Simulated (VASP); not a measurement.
# TiO2 (P4_2/mnm) in VASP: further runs

TiO2 is run at these levels: r2SCAN+U; tasks: single point.

Everything below comes from runs of VASP 6.6.1. Logs are shortened: lines on timing, memory, paths and dates and some standing lists are left out, and cuts for length are marked.

## 1. The cell of the first run

Symmetry: P4_2/mnm, No. 136, tetragonal system. Conventional cell: a = 4.781 Å, b = 4.781 Å, c = 2.873 Å, α = 90.00°, β = 90.00°, γ = 90.00°. Within 2.6 Å of Ti (site symmetry mmm) lie 6 O at 1.95 to 2.06 Å. O (site symmetry m2m) has 3 Ti at 1.95 to 2.06 Å and 1 O at 2.64 Å within 2.7 Å.

## 2. Single point, r2SCAN+U (strain +0.040 along x and y, -0.040 along z)

Input file POSCAR:

```
TiO2
1.0
    4.7812580944      0.0000000000      0.0000000000
    0.0000000000      4.7812580944      0.0000000000
    0.0000000000      0.0000000000      2.8731688202
Ti O
2 4
Direct
    0.0000000000      0.0000000000      0.0000000000
    0.5000000000      0.5000000000      0.5000000000
    0.3051400959      0.3051400959      0.0000000000
    0.1948599041      0.8051400959      0.5000000000
    0.6948599041      0.6948599041      0.0000000000
    0.8051400959      0.1948599041      0.5000000000
```

Input file INCAR.step1:

```
SYSTEM = TiO2
PREC     = Accurate       ! precision mode
ENCUT    = 520            ! plane-wave cutoff, eV
ISMEAR   = 0              ! smearing method
SIGMA    = 0.05           ! smearing width, eV
LREAL    = .FALSE.        ! projectors in reciprocal space
LASPH    = .TRUE.         ! aspherical terms in the spheres
NELM     = 150            ! most SCF steps
LMAXMIX  = 4              ! l up to which the mixer works
LDAU     = .TRUE.         ! DFT+U
LDAUTYPE = 2            
LDAUL    = 2 -1           ! shell
LDAUU    = 4 0            ! U, eV
LDAUJ    = 0 0          
NBANDS   = 33             ! bands
GGA      = PE             ! functional
ALGO     = Normal         ! electronic algorithm
EDIFF    = 1E-4           ! SCF threshold, eV
LWAVE    = .TRUE.         ! write WAVECAR
LCHARG   = .FALSE.        ! write CHGCAR
```

Input file INCAR.step2:

```
SYSTEM = TiO2
PREC     = Accurate       ! precision mode
ENCUT    = 520            ! plane-wave cutoff, eV
EDIFF    = 1E-6           ! SCF threshold, eV
ISMEAR   = 0              ! smearing method
SIGMA    = 0.05           ! smearing width, eV
LREAL    = .FALSE.        ! projectors in reciprocal space
LASPH    = .TRUE.         ! aspherical terms in the spheres
NELM     = 150            ! most SCF steps
ALGO     = Normal         ! electronic algorithm
ISIF     = 2              ! what is computed and relaxed
LWAVE    = .FALSE.        ! write WAVECAR
LCHARG   = .FALSE.        ! write CHGCAR
LMAXMIX  = 4              ! l up to which the mixer works
LDAU     = .TRUE.         ! DFT+U
LDAUTYPE = 2            
LDAUL    = 2 -1           ! shell
LDAUU    = 4 0            ! U, eV
LDAUJ    = 0 0          
LDAUPRINT= 1            
METAGGA  = R2SCAN         ! meta-GGA
LMIXTAU  = .TRUE.       
NBANDS   = 33             ! bands
ISTART   = 1
```

Input file KPOINTS:

```
Automatic mesh
0
G
  6 6 8
  0 0 0
```

Potentials or basis: VASP PAW PBE potentials, release 64 (Ti_sv, O).

Launch:

```bash
> cat potpaw_PBE.64/Ti_sv/POTCAR potpaw_PBE.64/O/POTCAR > POTCAR
> cp INCAR.step1 INCAR
> mpirun -np 1 vasp_std > vasp.out
> cp INCAR.step2 INCAR
> mpirun -np 1 vasp_std > vasp.out
```

OUTCAR:

```text
SYSTEM = TiO2
   PREC = Accurate
   ENCUT = 520
   EDIFF = 1E-6
   ISMEAR = 0
   LREAL = .FALSE.
   LASPH = .TRUE.
   NELM = 150
   ISIF = 2
   METAGGA = R2SCAN
   ISTART = 1

 ion  position               nearest neighbor table
   1  0.000  0.000  0.000-   4 1.95   6 1.95   4 1.95   6 1.95   5 2.06   3 2.06
   2  0.500  0.500  0.500-   3 1.95   5 1.95   3 1.95   5 1.95   4 2.06   6 2.06
   3  0.305  0.305  0.000-   2 1.95   2 1.95   1 2.06
   4  0.195  0.805  0.500-   1 1.95   1 1.95   2 2.06
   5  0.695  0.695  0.000-   2 1.95   2 1.95   1 2.06
   6  0.805  0.195  0.500-   1 1.95   1 1.95   2 2.06

  LATTYP: Found a simple tetragonal cell.
 ALAT       =     4.7812580944
 C/A-ratio  =     0.6009231804

  Lattice vectors:

 A1 = (   4.7812580944,   0.0000000000,   0.0000000000)
 A2 = (   0.0000000000,   4.7812580944,   0.0000000000)
 A3 = (   0.0000000000,   0.0000000000,   2.8731688202)

Analysis of symmetry for initial positions (statically):
=====================================================================
 Subroutine PRICEL returns:
 Original cell was already a primitive cell.

 Routine SETGRP: Setting up the symmetry group for a
 simple tetragonal supercell.

 Subroutine GETGRP returns: Found 16 space group operations
 (whereof  8 operations were pure point group operations)
 out of a pool of 16 trial point group operations.

The static configuration has the point symmetry D_2h.
 The point group associated with its full space group is D_4h.

Analysis of symmetry for dynamics (positions and initial velocities):
=====================================================================
 Subroutine PRICEL returns:
 Original cell was already a primitive cell.

 Routine SETGRP: Setting up the symmetry group for a
 simple tetragonal supercell.

 Subroutine GETGRP returns: Found 16 space group operations
 (whereof  8 operations were pure point group operations)
 out of a pool of 16 trial point group operations.

The dynamic configuration has the point symmetry D_2h.
 The point group associated with its full space group is D_4h.

 Subroutine INISYM returns: Found 16 space group operations
 (whereof  8 operations are pure point group operations),
 and found     1 'primitive' translations

----------------------------------------------------------------------------------------

                                     Primitive cell

  volume of cell :      65.6819

  direct lattice vectors                    reciprocal lattice vectors
     4.781258094  0.000000000  0.000000000     0.209149973  0.000000000  0.000000000
     0.000000000  4.781258094  0.000000000     0.000000000  0.209149973  0.000000000
     0.000000000  0.000000000  2.873168820     0.000000000  0.000000000  0.348047770

  length of vectors
     4.781258094  4.781258094  2.873168820     0.209149973  0.209149973  0.348047770

  position of ions in fractional coordinates (direct lattice)
     0.000000000  0.000000000  0.000000000
     0.500000000  0.500000000  0.500000000
     0.305140096  0.305140096  0.000000000
     0.194859904  0.805140096  0.500000000
     0.694859904  0.694859904  0.000000000
     0.805140096  0.194859904  0.500000000

  ion indices of the primitive-cell ions
   primitive index   ion index
                 1           1
                 2           2
[... 108 lines left out ...]
   IVDW    =     0    specifies the selected vdW correction
   LEPSILON=     F    determine dielectric tensor
   LRPA    =     F    only Hartree local field effects (RPA)
 non-spin polarized calculation
 Gauss-broadening in eV      SIGMA  =   0.05
  energy-cutoff  :      520.00
  volume of cell :       65.68
 maximum number of plane-waves:      1796
 NGX is ok and might be reduce to    36

atom =   1  type =  1  l = 2

 onsite density matrix

spin component  1

  0.1778  0.0000 -0.0600  0.0000 -0.0000
  0.0000  0.1848  0.0000 -0.0928  0.0000
 -0.0600  0.0000  0.1207  0.0000 -0.0000
  0.0000 -0.0928  0.0000  0.1848  0.0000
 -0.0000  0.0000 -0.0000  0.0000  0.0864

spin component  2

[... 38 lines left out ...]
  o =  0.0864  v =  0.0000 -0.0000 -0.0000  0.0000 -1.0000  0.0000  0.0000  0.0000  0.0000  0.0000      0.0000  0.0000  0.0000  0.0000  0.0000  0.0000  0.0000  0.0000  0.0000  0.0000
  o =  0.0864  v =  0.0000  0.0000  0.0000  0.0000  0.0000  0.0000 -0.0000 -0.0000  0.0000 -1.0000      0.0000  0.0000  0.0000  0.0000  0.0000  0.0000  0.0000  0.0000  0.0000  0.0000
  o =  0.0920  v =  0.0000  0.7071 -0.0000 -0.7071 -0.0000  0.0000  0.0000  0.0000  0.0000  0.0000      0.0000  0.0000  0.0000  0.0000  0.0000  0.0000  0.0000  0.0000  0.0000  0.0000
  o =  0.0920  v =  0.0000  0.0000  0.0000  0.0000  0.0000  0.0000  0.7071 -0.0000 -0.7071 -0.0000      0.0000  0.0000  0.0000  0.0000  0.0000  0.0000  0.0000  0.0000  0.0000  0.0000
  o =  0.2157  v = -0.8454  0.0000 -0.5341  0.0000  0.0000  0.0000  0.0000  0.0000  0.0000  0.0000      0.0000  0.0000  0.0000  0.0000  0.0000  0.0000  0.0000  0.0000  0.0000  0.0000
  o =  0.2157  v =  0.0000  0.0000  0.0000  0.0000  0.0000 -0.8454  0.0000 -0.5341  0.0000  0.0000      0.0000  0.0000  0.0000  0.0000  0.0000  0.0000  0.0000  0.0000  0.0000  0.0000
  o =  0.2776  v =  0.0000  0.0000  0.0000  0.0000  0.0000  0.0000 -0.7071  0.0000 -0.7071  0.0000      0.0000  0.0000  0.0000  0.0000  0.0000  0.0000  0.0000  0.0000  0.0000  0.0000
  o =  0.2776  v =  0.0000 -0.7071  0.0000 -0.7071  0.0000  0.0000  0.0000  0.0000  0.0000  0.0000      0.0000  0.0000  0.0000  0.0000  0.0000  0.0000  0.0000  0.0000  0.0000  0.0000

 number of electron      47.9999994 magnetization

 Free energy of the ion-electron system (eV)
  ---------------------------------------------------
  ext. energy  EPLUGINS =         0.00000000
  ---------------------------------------------------
  free energy    TOTEN  =       -64.50024311 eV

  energy without entropy =      -64.50024311  energy(sigma->0) =      -64.50024311

 E-fermi :   4.3471     XC(G=0): -11.8489

 val. band max:        4.0704161587   @ k =   0.0000   0.0000   0.0000
 cond. band min:       6.7837930109   @ k =   0.5000   0.5000   0.0000
 fundamental gap:      2.7133768522
 Fermi energy:         4.3471465761

 k-point     1 :       0.0000    0.0000    0.0000
  band No.  band energies     occupation
      1     -56.0228      2.00000
      2     -56.0118      2.00000
      3     -31.1819      2.00000
      4     -31.1819      2.00000
      5     -31.0615      2.00000
      6     -31.0615      2.00000
[... 853 lines left out ...]
     32       9.3350      0.00000
     33      10.9395      0.00000

 [... further k-points ...]

------------------------ aborting loop because EDIFF is reached ----------------------------------------

  FORCE on cell =-STRESS in cart. coord.  units (eV):
  Direction    XX          YY          ZZ          XY          YZ          ZX
  --------------------------------------------------------------------------------------
  -------------------------------------------------------------------------------------
  Total       -3.2590316     -3.2590316      6.1128724     -0.0000000      0.0000000      0.0000000
  in kB      -79.4975306    -79.4975306    149.1112438     -0.0000000      0.0000000      0.0000000
  external PRESSURE =      -3.2946058 kB  Pullay stress =       0.0000000 kB

 VOLUME and BASIS-vectors are now :
 -----------------------------------------------------------------------------
  energy-cutoff  :      520.00
  volume of cell :       65.68
      direct lattice vectors                 reciprocal lattice vectors
     4.781258094  0.000000000  0.000000000     0.209149973  0.000000000  0.000000000
     0.000000000  4.781258094  0.000000000     0.000000000  0.209149973  0.000000000
     0.000000000  0.000000000  2.873168820     0.000000000  0.000000000  0.348047770

 POSITION                                       TOTAL-FORCE (eV/Angst)
 -----------------------------------------------------------------------------------
      0.00000      0.00000      0.00000        -0.000000      0.000000      0.000000
      2.39063      2.39063      1.43658        -0.000000      0.000000      0.000000
      1.45895      1.45895      0.00000        -0.025127     -0.025127      0.000000
      0.93168      3.84958      1.43658         0.025127     -0.025127      0.000000
      3.32230      3.32230      0.00000         0.025127      0.025127     -0.000000
      3.84958      0.93168      1.43658        -0.025127      0.025127      0.000000
 -----------------------------------------------------------------------------------
    total drift:                                0.000000      0.000000      0.000000

  FREE ENERGIE OF THE ION-ELECTRON SYSTEM (eV)
  ---------------------------------------------------
  free  energy   TOTEN  =       -64.5002431113 eV

  energy  without entropy=      -64.5002431113  energy(sigma->0) =      -64.50024311
```

It took 5.2 min on 1 thread of Intel Xeon 8481C, shared host; peak memory 0.23 GiB.

Results:

- Free energy: -64.5002 eV
- Pressure: -0.3 GPa
- Largest force: 0.036 eV/Å
- Band gap on the k mesh: 2.71 eV (least direct gap 2.76 eV)

Forces in eV/Å, atoms in the order of the input:
```
Ti   0.000  0.000  0.000
Ti   0.000  0.000  0.000
O   -0.025 -0.025  0.000
O    0.025 -0.025  0.000
O    0.025  0.025  0.000
O   -0.025  0.025  0.000
```

Stress tensor (GPa, compression positive):
```
-7.95  0.00  0.00
 0.00 -7.95  0.00
 0.00  0.00 14.91
```

Levels at points of the mesh, in eV from the valence-band top:
```tsv
k point	band 22	band 23	band 24	band 25	band 26	band 27
(0.00, 0.00, 0.00)	-0.47	-0.47	0.00	2.76	2.88	3.65
(0.50, 0.00, 0.00)	-1.21	-0.68	-0.68	3.35	3.35	4.04
(0.50, 0.50, 0.00)	-1.13	-1.03	-1.03	2.71	2.71	3.66
(0.00, 0.00, 0.50)	-1.86	-1.43	-1.43	3.82	3.82	4.36
(0.50, 0.00, 0.50)	-1.86	-0.94	-0.94	2.94	2.94	4.52
(0.50, 0.50, 0.50)	-1.02	-0.74	-0.74	3.55	3.55	4.00
```

Eigenvalues of the final occupation matrices:
```tsv
site	spin	trace	eigenvalues
site 1 d	1	0.75	0.08 0.09 0.09 0.22 0.28
site 1 d	2	0.75	0.08 0.09 0.09 0.22 0.28
site 2 d	1	0.75	0.08 0.09 0.09 0.22 0.28
site 2 d	2	0.75	0.08 0.09 0.09 0.22 0.28
```

Caveat: the cell differs from its parent crystal (strain +0.040 along x and y, -0.040 along z); the stress differs along the axes, from -8 to 15 GPa; the PAW data sets were made with another functional, which shifts forces and pressure a little.

## 3. Single point, r2SCAN+U (strain +0.000 along x and y, +0.040 along z)

POSCAR: that of step 2 with these lines changed.

```diff
@@ -2,5 +2,5 @@
 1.0
-    4.7812580944      0.0000000000      0.0000000000
-    0.0000000000      4.7812580944      0.0000000000
-    0.0000000000      0.0000000000      2.8731688202
+    4.5973635523      0.0000000000      0.0000000000
+    0.0000000000      4.5973635523      0.0000000000
+    0.0000000000      0.0000000000      3.1125995552
 Ti O
```

Input file INCAR.step1:

```
SYSTEM = TiO2
PREC = Accurate
ENCUT = 520
ISMEAR = 0
SIGMA = 0.05
LREAL = .False.
LASPH = .True.
NELM = 150
LMAXMIX = 4
LDAU = .True.
LDAUTYPE = 2
LDAUL = 2 -1
LDAUU = 4 0
LDAUJ = 0 0
NBANDS = 33
GGA = PE
ALGO = Normal
EDIFF = 1E-4
LWAVE = .True.
LCHARG = .False.
```

Input file INCAR.step2:

```
SYSTEM = TiO2
PREC = Accurate
ENCUT = 520
EDIFF = 1E-6
ISMEAR = 0
SIGMA = 0.05
LREAL = .False.
LASPH = .True.
NELM = 150
ALGO = Normal
ISIF = 2
LWAVE = .False.
LCHARG = .False.
LMAXMIX = 4
LDAU = .True.
LDAUTYPE = 2
LDAUL = 2 -1
LDAUU = 4 0
LDAUJ = 0 0
LDAUPRINT = 1
METAGGA = R2SCAN
LMIXTAU = .True.
NBANDS = 33
ISTART = 1
```

Input file KPOINTS:

```
Automatic mesh
0
Gamma
  6 6 8
  0 0 0
```

Potentials or basis: VASP PAW PBE potentials, release 64 (Ti_sv, O).

Launch:

```bash
> cat potpaw_PBE.64/Ti_sv/POTCAR potpaw_PBE.64/O/POTCAR > POTCAR
> cp INCAR.step1 INCAR
> mpirun -np 1 vasp_std > vasp.out
> cp INCAR.step2 INCAR
> mpirun -np 1 vasp_std > vasp.out
```

It took 5 min on 1 thread of Intel Xeon 8481C, shared host; peak memory 0.23 GiB.

The run converged. Its results:

* Free energy: -64.6549 eV
* Pressure: -6.1 GPa
* Largest force: 0.068 eV/Å
* Band gap on the k mesh: 2.65 eV

Forces on the atoms (eV/Å):
```
Ti   0.000  0.000  0.000
Ti   0.000  0.000  0.000
O    0.048  0.048  0.000
O   -0.048  0.048  0.000
O   -0.048 -0.048  0.000
O    0.048 -0.048  0.000
```

Stress tensor (GPa, compression positive):
```
 -2.25   0.00   0.00
  0.00  -2.25   0.00
  0.00   0.00 -13.69
```

Levels at points of the mesh, in eV from the valence-band top:
| k point | band 22 | band 23 | band 24 | band 25 | band 26 | band 27 |
| --- | --- | --- | --- | --- | --- | --- |
| (0.00, 0.00, 0.00) | -0.50 | -0.50 | 0.00 | 2.65 | 2.94 | 3.06 |
| (0.50, 0.00, 0.00) | -1.97 | -0.76 | -0.76 | 3.23 | 3.23 | 3.68 |
| (0.50, 0.50, 0.00) | -1.71 | -1.15 | -1.15 | 2.66 | 2.66 | 3.14 |
| (0.00, 0.00, 0.50) | -2.36 | -1.44 | -1.44 | 3.60 | 3.60 | 3.65 |
| (0.50, 0.00, 0.50) | -1.93 | -1.08 | -1.08 | 2.70 | 2.70 | 3.68 |
| (0.50, 0.50, 0.50) | -1.23 | -0.72 | -0.72 | 3.28 | 3.28 | 3.69 |

Eigenvalues of the final occupation matrices:
```tsv
site	spin	trace	eigenvalues
site 1 d	1	0.73	0.06 0.08 0.09 0.24 0.25
site 1 d	2	0.73	0.06 0.08 0.09 0.24 0.25
site 2 d	1	0.73	0.06 0.08 0.09 0.24 0.25
site 2 d	2	0.73	0.06 0.08 0.09 0.24 0.25
```

Caveat: the cell differs from its parent crystal (strain +0.000 along x and y, +0.040 along z); the stress differs along the axes, from -14 to -2 GPa; the PAW data sets were made with another functional, which shifts forces and pressure a little. A k mesh can miss the band edges.

## 4. Single point, r2SCAN+U (strain +0.080 along x and y, -0.080 along z)

POSCAR: that of step 3 with these lines changed.

```diff
@@ -2,5 +2,5 @@
 1.0
-    4.5973635523      0.0000000000      0.0000000000
-    0.0000000000      4.5973635523      0.0000000000
-    0.0000000000      0.0000000000      3.1125995552
+    4.9651526365      0.0000000000      0.0000000000
+    0.0000000000      4.9651526365      0.0000000000
+    0.0000000000      0.0000000000      2.7534534527
 Ti O
```

Input file INCAR.step1:

```
PREC = Accurate
ENCUT = 520
ISMEAR = 0
SIGMA = 0.05
LREAL = False
LASPH = True
NELM = 150
LMAXMIX = 4
LDAU = True
LDAUTYPE = 2
LDAUL = 2 -1
LDAUU = 4 0
LDAUJ = 0 0
NBANDS = 33
GGA = PE
ALGO = Normal
EDIFF = 1E-4
LWAVE = True
LCHARG = False
```

Input file INCAR.step2:

```
PREC = Accurate
ENCUT = 520
EDIFF = 1E-6
ISMEAR = 0
SIGMA = 0.05
LREAL = False
LASPH = True
NELM = 150
ALGO = Normal
ISIF = 2
LWAVE = False
LCHARG = False
LMAXMIX = 4
LDAU = True
LDAUTYPE = 2
LDAUL = 2 -1
LDAUU = 4 0
LDAUJ = 0 0
LDAUPRINT = 1
METAGGA = R2SCAN
LMIXTAU = True
NBANDS = 33
ISTART = 1
```

Input file KPOINTS:

```
Automatic mesh
0
Gamma
  6 6 8
```

Launch:

```bash
> cat potpaw_PBE.64/Ti_sv/POTCAR potpaw_PBE.64/O/POTCAR > POTCAR
> cp INCAR.step1 INCAR
> mpirun -np 1 vasp_std > vasp.out
> cp INCAR.step2 INCAR
> mpirun -np 1 vasp_std > vasp.out
```

Wall time 6.1 min (1 thread of Intel Xeon 8481C, shared host); peak memory 0.23 GiB.

It converged, with:

```
Free energy            : -63.7130 eV
Pressure               : -2.4 GPa
Largest force          : 0.265 eV/Å
Band gap on the k mesh : 2.62 eV (least direct gap 2.69 eV)
```

Forces on the atoms (eV/Å):
```
Ti   0.000  0.000  0.000
Ti   0.000  0.000  0.000
O    0.188  0.188  0.000
O   -0.188  0.188  0.000
O   -0.188 -0.188  0.000
O    0.188 -0.188  0.000
```

Stress tensor (GPa, compression positive):
```
-17.78   0.00   0.00
  0.00 -17.78   0.00
  0.00   0.00  28.45
```

Levels at points of the mesh, in eV from the valence-band top:
| k point | band 21 | band 22 | band 23 | band 24 | band 25 | band 26 | band 27 | band 28 |
| --- | --- | --- | --- | --- | --- | --- | --- | --- |
| (0.00, 0.00, 0.00) | -0.33 | -0.33 | -0.03 | -0.02 | 2.68 | 2.71 | 4.03 | 4.03 |
| (0.50, 0.00, 0.00) | -0.54 | -0.54 | -0.51 | -0.51 | 3.26 | 3.26 | 4.30 | 4.30 |
| (0.50, 0.50, 0.00) | -0.95 | -0.95 | -0.39 | -0.39 | 2.62 | 2.62 | 4.03 | 4.03 |
| (0.00, 0.00, 0.50) | -1.33 | -1.33 | -1.27 | -1.27 | 3.93 | 3.93 | 4.28 | 4.28 |
| (0.50, 0.00, 0.50) | -1.65 | -1.65 | -0.66 | -0.66 | 3.13 | 3.13 | 4.58 | 4.58 |
| (0.50, 0.50, 0.50) | -0.70 | -0.70 | -0.67 | -0.67 | 3.75 | 3.75 | 3.97 | 3.97 |

Eigenvalues of the final occupation matrices:
| site | spin | trace | eigenvalues |
| --- | --- | --- | --- |
| site 1 d | 1 | 0.76 | 0.09 0.09 0.10 0.19 0.29 |
| site 1 d | 2 | 0.76 | 0.09 0.09 0.10 0.19 0.29 |
| site 2 d | 1 | 0.76 | 0.09 0.09 0.10 0.19 0.29 |
| site 2 d | 2 | 0.76 | 0.09 0.09 0.10 0.19 0.29 |

Caveat: the cell differs from its parent crystal (strain +0.080 along x and y, -0.080 along z); the stress differs along the axes, from -18 to 28 GPa; the PAW data sets were made with another functional, which shifts forces and pressure a little.

## 5. Overview

```csv
cell,gap on the mesh (eV),pressure (GPa),largest force (eV/Å)
"a = 4.781, b = 4.781, c = 2.873 Å, 6 atoms",2.71,-0.3,0.04
"a = 4.597, b = 4.597, c = 3.113 Å, 6 atoms",2.65,-6.1,0.07
"a = 4.965, b = 4.965, c = 2.753 Å, 6 atoms",2.62,-2.4,0.27
```

Alike in all rows: task single point; level r2SCAN+U; potentials or basis VASP PAW PBE potentials, release 64 (Ti_sv, O); no spin polarisation; Ti d U = 4.0 eV; k mesh 6 × 6 × 8; cutoff (eV) 520; smearing gaussian 0.05 eV.

Caveats: the PAW data sets were made with another functional, which shifts forces and pressure a little; the stress differs along the axes, from -8 to 15 GPa (at least some runs); the stress differs along the axes, from -14 to -2 GPa (at least some runs); the stress differs along the axes, from -18 to 28 GPa (at least some runs).

Absolute energies hang on the potentials; compare differences alone.
